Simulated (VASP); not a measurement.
**B2C3: single point with PBE**

Crystal: B2C3.

```
B C
1.0
     2.79008    0.00000    0.00000
    -1.39504    2.41628    0.00000
     0.00000    0.00000    6.22609
B C
2 3
Direct
  0.33333 0.66667 0.35881
  0.66667 0.33333 0.35881
  0.33333 0.66667 0.06667
  0.66667 0.33333 0.06667
  0.00000 0.00000 0.45859
```

The cell was generated, and may not be a known phase.

- Program: VASP 6.6.1
- Task: single point
- Functional: PBE
- Potentials or basis: VASP PAW PBE potentials, release 64 (B, C)
- Cutoff: 520 eV
- k mesh: 18 × 18 × 6
- Occupations: gaussian, width 0.1 eV
- Spin: no spin polarisation

- Pressure: 0.1 GPa
- Largest force: 0.012 eV/Å
- Band gap on the k mesh: zero (bands 9 and 10 overlap by 2.54 eV)

Forces in eV/Å, atoms in the order of the input:
```
B    0.000  0.000  0.012
B    0.000  0.000  0.012
C    0.000  0.000 -0.010
C    0.000  0.000 -0.010
C    0.000  0.000 -0.003
```

Stress tensor (GPa, compression positive):
```
0.17 0.00 0.00
0.00 0.17 0.00
0.00 0.00 0.05
```

Levels at points of the mesh, in eV from the Fermi level:
```tsv
k point	band 5	band 6	band 7	band 8	band 9	band 10	band 11	band 12	band 13	band 14
(0.00, 0.00, 0.00)	-4.71	-3.43	-3.43	-3.04	-2.18	-2.18	1.51	2.77	4.94	4.94
(0.50, 0.00, 0.00)	-9.18	-6.17	-5.80	-4.13	-1.08	1.56	2.98	3.27	6.17	7.96
(0.00, 0.00, 0.50)	-4.71	-3.85	-3.42	-3.42	-2.18	-2.18	1.51	4.93	4.93	4.94
(0.50, 0.00, 0.50)	-9.18	-6.18	-5.68	-3.94	-1.29	1.50	2.68	2.90	6.21	8.42
```

It took 3 min on 1 thread of AMD EPYC 7R43 64-Core Processor (Zen 3), with other jobs on the host, peak memory 0.18 GiB.

Caveat: this functional lacks dispersion, which binds layers or chains, so the pressure and a relaxed spacing across them are unreliable.
